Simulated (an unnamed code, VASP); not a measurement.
## One calculation of CaO, two programs

The input INCAR:

```
PREC = Accurate ; ENCUT = 520
EDIFF = 1E-6 ; ISMEAR = 0
SIGMA = 0.05 ; LREAL = F
LASPH = T ; NELM = 60
ALGO = Normal ; ISIF = 2
LWAVE = F ; LCHARG = F
GGA = PE ; NBANDS = 24
```

File KPOINTS:

```
Automatic mesh
0
Gamma
  9 9 6
```

File POSCAR:

```
CaO
1.0
    3.9919758245      0.0000000000      0.0000000000
   -1.9959879122      3.4571524753      0.0000000000
    0.0000000000      0.0000000000      4.7130674098
Ca O
2 2
Direct
    0.3333333333      0.6666666667      0.7500000000
    0.6666666667      0.3333333333      0.2500000000
    0.3333333333      0.6666666667      0.2500000000
    0.6666666667      0.3333333333      0.7500000000
```

Input for the unnamed code:

```yaml
crystal:
  lattice:
    - [3.9919758245, 0.0, 0.0]
    - [-1.9959879122, 3.4571524753, 0.0]
    - [0.0, 0.0, 4.7130674098]
  atoms:
    - { symbol: Ca, position: [0.3333333333, 0.6666666667, 0.75] }
    - { symbol: Ca, position: [0.6666666667, 0.3333333333, 0.25] }
    - { symbol: O, position: [0.3333333333, 0.6666666667, 0.25] }
    - { symbol: O, position: [0.6666666667, 0.3333333333, 0.75] }
basis:
  ecutwfc: 420
kpoints:
  mp_grid: { grid: [9, 9, 6] }
hamiltonian:
  xc: pbe
scf:
  occupations: { method: gaussian, width: 0.05 }
output:
  forces: true
  stress: true
  eigenvalues: true
```

Change from the starting cell: strain +0.000 along x and y, -0.015 along z, atoms carried along.

Alike in both runs: task single point; functional PBE; k mesh 9 × 9 × 6; occupations gaussian, width 0.05 eV; no spin polarisation.

|  | VASP | unnamed code |
| --- | --- | --- |
| version | VASP 6.6.1 | unnamed code |
| potentials or method | VASP PAW PBE potentials, release 64 (Ca_sv, O) | scalar-relativistic, plane waves, PAW |
| plane-wave cutoff (eV) | 520 | 420 |
| valence electrons in the cell | 32 | 32 |

|  | VASP | unnamed code | unnamed code less VASP |
| --- | --- | --- | --- |
| gap on the k mesh at the Fermi level (eV) | 3.16 | 3.18 | +0.017 |
| least direct gap on the mesh (eV) | 3.16 | 3.18 | +0.017 |
| pressure (GPa) | 3.1 | 2.6 | -0.53 |
| traceless stress, the component that is largest in VASP (GPa) | 1.90 | 1.82 | -0.086 |

The functional is the same, so the differences come from potentials, cutoffs and numerics.
